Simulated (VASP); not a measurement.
# Al (Fm-3m) in VASP: single point with PBE

Aim: the single point of Al with PBE.

All numbers are computed with VASP 6.6.1; they aren't measurements. Logs are shortened: lines on timing, memory, paths and dates and some standing lists are left out, and cuts for length are marked.

## (1) The cell of the first run

It takes space group Fm-3m (No. 225, cubic). The conventional cell has a = 4.041 Å, b = 4.041 Å, c = 4.041 Å, α = 90.00°, β = 90.00°, γ = 90.00°. Al (site symmetry m-3m) has 12 Al at 2.86 Å within 3.8 Å.

## (2) Single point, PBE

The input, INCAR:

```
SYSTEM = Al
PREC = Accurate
ENCUT = 500
EDIFF = 1E-6
ISMEAR = 0
SIGMA = 0.1
LREAL = .FALSE.
LASPH = .TRUE.
NELM = 120
ALGO = Normal
ISIF = 2
LWAVE = .FALSE.
LCHARG = .FALSE.
GGA = PE
NBANDS = 8
GGA_COMPAT = .FALSE.
```

The input, KPOINTS:

```
Automatic mesh
0
G
  18 18 18
  0 0 0
```

The input, POSCAR:

```
Al
1.0
    0.0000000000      2.0204029284      2.0204029284
    2.0204029284      0.0000000000      2.0204029284
    2.0204029284      2.0204029284      0.0000000000
Al
1
Direct
    0.0000000000      0.0000000000      0.0000000000
```

Potentials or basis: VASP PAW PBE potentials, release 64 (Al).

Command:

```
> cat potpaw_PBE.64/Al/POTCAR > POTCAR
> mpirun -np 1 vasp_std > vasp.out
```

OUTCAR:

```text
SYSTEM = Al
   PREC = Accurate
   ENCUT = 500
   EDIFF = 1E-6
   ISMEAR = 0
   LREAL = .FALSE.
   LASPH = .TRUE.
   NELM = 120
   ISIF = 2
   GGA = PE

 ion  position               nearest neighbor table
   1  0.000  0.000  0.000-

  LATTYP: Found a face centered cubic cell.
 ALAT       =     4.0408058568

  Lattice vectors:

 A1 = (   0.0000000000,   2.0204029284,   2.0204029284)
 A2 = (   2.0204029284,   0.0000000000,   2.0204029284)
 A3 = (   2.0204029284,   2.0204029284,   0.0000000000)

Analysis of symmetry for initial positions (statically):
=====================================================================
 Subroutine PRICEL returns:
 Original cell was already a primitive cell.

 Routine SETGRP: Setting up the symmetry group for a
 face centered cubic supercell.

 Subroutine GETGRP returns: Found 48 space group operations
 (whereof 48 operations were pure point group operations)
 out of a pool of 48 trial point group operations.

The static configuration has the point symmetry O_h .

Analysis of symmetry for dynamics (positions and initial velocities):
=====================================================================
 Subroutine PRICEL returns:
 Original cell was already a primitive cell.

 Routine SETGRP: Setting up the symmetry group for a
 face centered cubic supercell.

 Subroutine GETGRP returns: Found 48 space group operations
 (whereof 48 operations were pure point group operations)
 out of a pool of 48 trial point group operations.

The dynamic configuration has the point symmetry O_h .

 Subroutine INISYM returns: Found 48 space group operations
 (whereof 48 operations are pure point group operations),
 and found     1 'primitive' translations

----------------------------------------------------------------------------------------

                                     Primitive cell

  volume of cell :      16.4947

  direct lattice vectors                    reciprocal lattice vectors
     0.000000000  2.020402928  2.020402928    -0.247475389  0.247475389  0.247475389
     2.020402928  0.000000000  2.020402928     0.247475389 -0.247475389  0.247475389
     2.020402928  2.020402928  0.000000000     0.247475389  0.247475389 -0.247475389

  length of vectors
     2.857281223  2.857281223  2.857281223     0.428639947  0.428639947  0.428639947

  position of ions in fractional coordinates (direct lattice)
     0.000000000  0.000000000  0.000000000

  ion indices of the primitive-cell ions
   primitive index   ion index
                 1           1

----------------------------------------------------------------------------------------

 KPOINTS: Automatic mesh

Automatic generation of k-mesh.
 Grid dimensions read from file:
 generate k-points for:   18   18   18

 Generating k-lattice:

  Cartesian coordinates                     Fractional coordinates (reciprocal lattice)
    -0.013748633  0.013748633  0.013748633     0.055555556  0.000000000  0.000000000
     0.013748633 -0.013748633  0.013748633     0.000000000  0.055555556  0.000000000
     0.013748633  0.013748633 -0.013748633     0.000000000  0.000000000  0.055555556

  Length of vectors
     0.023813330  0.023813330  0.023813330

  Shift w.r.t. Gamma in fractional coordinates (k-lattice)
     0.000000000  0.000000000  0.000000000

 Subroutine IBZKPT returns following result:
 ===========================================

 Found    195 irreducible k-points:

 Following reciprocal coordinates:
            Coordinates               Weight
  0.000000  0.000000  0.000000      1.000000
  0.055556  0.000000  0.000000      8.000000
  0.111111  0.000000  0.000000      8.000000
  0.166667  0.000000  0.000000      8.000000
  0.222222  0.000000  0.000000      8.000000
  0.277778  0.000000  0.000000      8.000000
[... 16 lines left out ...]
 -0.277778  0.055556  0.000000     24.000000
 -0.222222  0.055556  0.000000     24.000000
 [... further k-points ...]
   k-points           NKPTS =    195   k-points in BZ     NKDIM =    195   number of bands    NBANDS=      8
   number of dos      NEDOS =    301   number of ions     NIONS =      1
   total plane-waves  NPLWV =  13824
   dimension x,y,z NGX =    24 NGY =   24 NGZ =   24
   dimension x,y,z NGXF=    48 NGYF=   48 NGZF=   48
   ions per type =               1
   NGX,Y,Z   is equivalent  to a cutoff of  13.96, 13.96, 13.96 a.u.
   NGXF,Y,Z  is equivalent  to a cutoff of  27.93, 27.93, 27.93 a.u.
 SYSTEM =  Al
   PREC   = accura    normal or accurate (medium, high low for compatibility)
   ISTART =      0    job   : 0-new  1-cont  2-samecut
   ICHARG =      2    charge: 1-file 2-atom 10-const
   ISPIN  =      1    spin polarized calculation?
   LNONCOLLINEAR =      F non collinear calculations
   LSORBIT =      F    spin-orbit coupling
   LASPH  =      T    aspherical Exc in radial PAW
   ENCUT  =  500.0 eV  36.75 Ry    6.06 a.u.   5.21  5.21  5.21*2*pi/ulx,y,z
   NELM   =    120;   NELMIN=  2; NELMDL= -5     # of ELM steps
   EDIFF  = 0.1E-05   stopping-criterion for ELM
   LREAL  =      F    real-space projection
   EDIFFG = 0.1E-04   stopping-criterion for IOM
   NSW    =      0    number of steps for IOM
   IBRION =     -1    ionic relax: 0-MD 1-quasi-New 2-CG
   NFREE  =      0    steps in history (QN), initial steepest desc. (CG)
   ISIF   =      2    stress and relaxation
   ISYM   =      2    0-nonsym 1-usesym 2-fastsym
   POTIM  = 0.5000    time-step for ionic-motion
   TEBEG  =    0.0;   TEEND  =   0.0 temperature during run
   PSTRESS=    0.0 pullay stress
   NELECT =       3.0000    total number of electrons
   NUPDOWN=      -1.0000    fix difference up-down
   EMIN   =  10.00;   EMAX   =-10.00  energy-range for DOS
   EFERMI =   0.00;   METHOD = LEGACY
   ISMEAR =     0;   SIGMA  =   0.10  broadening in eV -4-tet -1-fermi 0-gaus
   EFERMI_NEDOS =   21; number of points for ismear=-14 and -15
   IALGO  =     38    algorithm
   IMIX   =      4    mixing-type and parameters
     AMIX     =   0.40;   BMIX     =  1.00
     AMIX_MAG =   1.60;   BMIX_MAG =  1.00
  volume/ion in A,a.u.               =      16.49       111.31
  Fermi-wavevector in a.u.,A,eV,Ry     =   0.927543  1.752802 11.705575  0.860336
  Thomas-Fermi vector in A             =   2.053624
   LORBIT       =      0    0 simple, 1 ext, 2 COOP (PROOUT), +10 PAW based schemes
   GGA     = PE    functional components
   LHFCALC =     F    Hartree Fock is set to
   AEXX    =    0.0000 exact exchange contribution
   IVDW    =     0    specifies the selected vdW correction
   LEPSILON=     F    determine dielectric tensor
   LRPA    =     F    only Hartree local field effects (RPA)
 non-spin polarized calculation
 Gauss-broadening in eV      SIGMA  =   0.10
  energy-cutoff  :      500.00
  volume of cell :       16.49
 maximum number of plane-waves:       444
 NGX is ok and might be reduce to    24

 number of electron       3.0000000 magnetization

 Free energy of the ion-electron system (eV)
  ---------------------------------------------------
  ext. energy  EPLUGINS =         0.00000000
  ---------------------------------------------------
  free energy    TOTEN  =        -3.74452416 eV

  energy without entropy =       -3.74159757  energy(sigma->0) =       -3.74306086

 E-fermi :   7.9948     XC(G=0): -10.1977

 val. band max:        7.9882799457   @ k =  -0.2778   0.2778   0.0556
 cond. band min:       7.9954105723   @ k =  -0.2778   0.5000   0.2222
 fundamental gap:      0.0071306266
 Fermi energy:         7.9948145872

 k-point     1 :       0.0000    0.0000    0.0000
  band No.  band energies     occupation
      1      -3.1330      2.00000
      2      20.6247      0.00000
      3      20.6247      0.00000
      4      20.6247      0.00000
      5      22.1190      0.00000
      6      22.1190      0.00000
      7      22.1190      0.00000
      8      24.4718      0.00000

 k-point     2 :       0.0556    0.0000    0.0000
  band No.  band energies     occupation
      1      -3.0491      2.00000
      2      19.1071      0.00000
      3      20.3129      0.00000
      4      20.3129      0.00000
      5      22.5616      0.00000
      6      22.5616      0.00000
      7      22.6936      0.00000
      8      25.3552      0.00000

 k-point     3 :       0.1111    0.0000    0.0000
  band No.  band energies     occupation
      1      -2.7976      2.00000
      2      16.8841      0.00000
      3      19.8014      0.00000
      4      19.8014      0.00000
      5      22.7565      0.00000
      6      23.4349      0.00000
      7      23.4349      0.00000
      8      25.9242      0.00000

 k-point     4 :       0.1667    0.0000    0.0000
  band No.  band energies     occupation
      1      -2.3795      2.00000
      2      14.6467      0.00000
      3      19.3558      0.00000
      4      19.3558      0.00000
      5      22.5941      0.00000
      6      24.0387      0.00000
      7      24.0387      0.00000
      8      25.2795      0.00000

 k-point     5 :       0.2222    0.0000    0.0000
  band No.  band energies     occupation
      1      -1.7961      2.00000
      2      12.4853      0.00000
      3      19.0285      0.00000
      4      19.0285      0.00000
      5      22.4235      0.00000
      6      23.2663      0.00000
      7      23.2663      0.00000
      8      26.2176      0.00000

 k-point     6 :       0.2778    0.0000    0.0000
  band No.  band energies     occupation
      1      -1.0496      2.00000
      2      10.4310      0.00000
      3      18.8333      0.00000
      4      18.8333      0.00000
      5      22.2738      0.00000
      6      22.2738      0.00000
      7      22.3246      0.00000
      8      26.2747      0.00000

 k-point     7 :       0.3333    0.0000    0.0000
  band No.  band energies     occupation
      1      -0.1423      2.00000
      2       8.4993      0.00000
      3      18.7751      0.00000
      4      18.7751      0.00000
      5      21.3691      0.00000
      6      21.3691      0.00000
      7      22.3373      0.00000
      8      25.3409      0.00000

 k-point     8 :       0.3889    0.0000    0.0000
  band No.  band energies     occupation
      1       0.9225      2.00000
      2       6.6996      2.00000
      3      18.8562      0.00000
      4      18.8562      0.00000
      5      20.5895      0.00000
      6      20.5895      0.00000
      7      22.4826      0.00000
      8      24.5067      0.00000

 k-point     9 :       0.4444    0.0000    0.0000
  band No.  band energies     occupation
      1       2.1409      2.00000
      2       5.0394      2.00000
      3      19.0777      0.00000
      4      19.0777      0.00000
      5      19.9462      0.00000
      6      19.9462      0.00000
      7      22.7691      0.00000
      8      23.7955      0.00000

 k-point    10 :       0.5000    0.0000    0.0000
  band No.  band energies     occupation
      1       3.4093      2.00000
      2       3.6235      2.00000
      3      19.4170      0.00000
      4      19.4170      0.00000
      5      19.4659      0.00000
      6      19.4659      0.00000
      7      23.1326      0.00000
      8      23.2888      0.00000
[... 78 lines left out ...]
 k-point    18 :       0.4444    0.0556    0.0000
  band No.  band energies     occupation
      1       1.7900      2.00000
      2       5.6465      2.00000
      3      17.8954      0.00000
      4      18.4892      0.00000
      5      19.3066      0.00000
      6      21.3638      0.00000
      7      23.6055      0.00000
      8      24.6140      0.00000

 k-point    19 :       0.5000    0.0556    0.0000
  band No.  band energies     occupation
      1       3.1017      2.00000
      2       4.0895      2.00000
      3      17.9283      0.00000
      4      18.2108      0.00000
      5      19.6361      0.00000
      6      20.8166      0.00000
      7      23.9225      0.00000
      8      24.0597      0.00000

 k-point    20 :      -0.4444    0.0556    0.0000
  band No.  band energies     occupation
      1       2.6508      2.00000
      2       4.5894      2.00000
      3      17.5109      0.00000
      4      18.6680      0.00000
      5      20.1091      0.00000
      6      20.4086      0.00000
      7      23.5216      0.00000
      8      24.4967      0.00000

 k-point    21 :      -0.3889    0.0556    0.0000
  band No.  band energies     occupation
      1       1.3841      2.00000
      2       6.1993      2.00000
      3      17.2383      0.00000
      4      19.2647      0.00000
      5      20.1430      0.00000
      6      20.7225      0.00000
      7      23.1915      0.00000
      8      25.1350      0.00000

 k-point    22 :      -0.3333    0.0556    0.0000
  band No.  band energies     occupation
      1       0.2681      2.00000
      2       7.9512      1.46237
      3      17.1109      0.00000
      4      19.9209      0.00000
      5      20.0970      0.00000
      6      21.4705      0.00000
      7      23.0015      0.00000
      8      25.8848      0.00000

 k-point    23 :      -0.2778    0.0556    0.0000
  band No.  band energies     occupation
      1      -0.6915      2.00000
      2       9.8365      0.00000
      3      17.1284      0.00000
      4      20.0000      0.00000
      5      20.8998      0.00000
      6      22.3350      0.00000
      7      22.9539      0.00000
      8      26.6755      0.00000

 k-point    24 :      -0.2222    0.0556    0.0000
  band No.  band energies     occupation
      1      -1.4915      2.00000
      2      11.8452      0.00000
      3      17.2904      0.00000
      4      20.1425      0.00000
      5      21.8884      0.00000
      6      22.9393      0.00000
      7      23.3867      0.00000
      8      25.5893      0.00000

 [... further k-points ...]

------------------------ aborting loop because EDIFF is reached ----------------------------------------

  FORCE on cell =-STRESS in cart. coord.  units (eV):
  Direction    XX          YY          ZZ          XY          YZ          ZX
  --------------------------------------------------------------------------------------
  -------------------------------------------------------------------------------------
  Total       -0.0008623     -0.0008623     -0.0008623      0.0000000      0.0000000      0.0000000
  in kB       -0.0837614     -0.0837614     -0.0837614      0.0000000      0.0000000      0.0000000
  external PRESSURE =      -0.0837614 kB  Pullay stress =       0.0000000 kB

 VOLUME and BASIS-vectors are now :
 -----------------------------------------------------------------------------
  energy-cutoff  :      500.00
  volume of cell :       16.49
      direct lattice vectors                 reciprocal lattice vectors
     0.000000000  2.020402928  2.020402928    -0.247475389  0.247475389  0.247475389
     2.020402928  0.000000000  2.020402928     0.247475389 -0.247475389  0.247475389
     2.020402928  2.020402928  0.000000000     0.247475389  0.247475389 -0.247475389

 POSITION                                       TOTAL-FORCE (eV/Angst)
 -----------------------------------------------------------------------------------
      0.00000      0.00000      0.00000         0.000000      0.000000      0.000000
 -----------------------------------------------------------------------------------
    total drift:                                0.000000     -0.000000     -0.000000

  FREE ENERGIE OF THE ION-ELECTRON SYSTEM (eV)
  ---------------------------------------------------
  free  energy   TOTEN  =        -3.7445241640 eV

  energy  without entropy=       -3.7415975653  energy(sigma->0) =       -3.74306086
```

Run time: 12 s. Hardware: 1 thread of Intel Xeon 8481C, shared host; peak memory 0.14 GiB.

Results:

```
Free energy            : -3.7445 eV
Pressure               : 0.0 GPa
Band gap on the k mesh : zero (an odd number of electrons rules out a gap without spin polarisation)
```
